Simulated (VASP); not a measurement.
Set up this calculation in VASP 6.6.1, as the native input.

```yaml
Task: relaxation of cell and atoms
Functional: PBE
Potentials_or_basis: VASP PAW PBE potentials, release 64 (Sc_sv, Si, S)
Cutoff: 500 eV
k_mesh: 4 × 4 × 4
Occupations: gaussian, width 0.1 eV
Spin: no spin polarisation
Dipole_correction: no
Further_INCAR_settings: ALGO = Normal; EDIFF = 1e-07; IBRION = 2; EDIFFG = -0.04; NSW = 90; ISIF = 3
```

The structure of ScSiS3 lies in POSCAR:

```
ScSiS3
1.0
    4.3894858800      0.0000000000      0.0000000000
    0.0000000000      4.3894858800      0.0000000000
    0.0000000000      0.0000000000      4.3894858800
Sc Si S
1 1 3
Direct
    0.5000000000      0.5000000000      0.5000000000
    0.0000000000      0.0000000000      0.0000000000
    0.0000000000      0.0000000000      0.5000000000
    0.0000000000      0.5000000000      0.0000000000
    0.5000000000      0.0000000000      0.0000000000
```

The cell was generated, and may not be a known phase.

These files were run (other wordings do the same):

INCAR

```
PREC     = Accurate       # precision mode
ENCUT    = 500            # plane-wave cutoff, eV
EDIFF    = 1E-7           # SCF threshold, eV
ISMEAR   = 0              # smearing method
SIGMA    = 0.1            # smearing width, eV
LREAL    = False          # projectors in reciprocal space
LASPH    = True           # aspherical terms in the spheres
NELM     = 120            # most SCF steps
ALGO     = Normal         # electronic algorithm
ISIF     = 3              # what is computed and relaxed
LWAVE    = False          # write WAVECAR
LCHARG   = False          # write CHGCAR
GGA      = PE             # functional
IBRION   = 2              # ionic algorithm
NSW      = 90             # ionic steps
EDIFFG   = -0.04          # ionic threshold
GGA_COMPAT= False        
NELMIN   = 4
```

KPOINTS

```
regular mesh
0
Gamma
  4 4 4
```

Potentials or basis: VASP PAW PBE potentials, release 64 (Sc_sv, Si, S).

Command:

```console
$ cat potpaw_PBE.64/Sc_sv/POTCAR potpaw_PBE.64/Si/POTCAR potpaw_PBE.64/S/POTCAR > POTCAR
$ mpirun -np 1 vasp_std > vasp.out
```

Results of the run:

```
Relaxed volume                        : 18.44 Å³/atom
Relaxed cell                          : a = 4.518 Å, b = 4.518 Å, c = 4.518 Å, α = 90.00°, β = 90.00°, γ = 90.00°
Space group after relaxing (to 0.1 Å) : Pm-3m (No. 221)
Energy gained by relaxing             : 39.5 meV/atom
Ionic steps                           : 3
Pressure after relaxing               : 0.0 GPa
```

Caveat: the highest band is partly filled, so the run has too few bands.

It took 68 s on 1 thread of Intel Xeon 8481C, with other jobs on the host, peak memory 0.19 GiB.
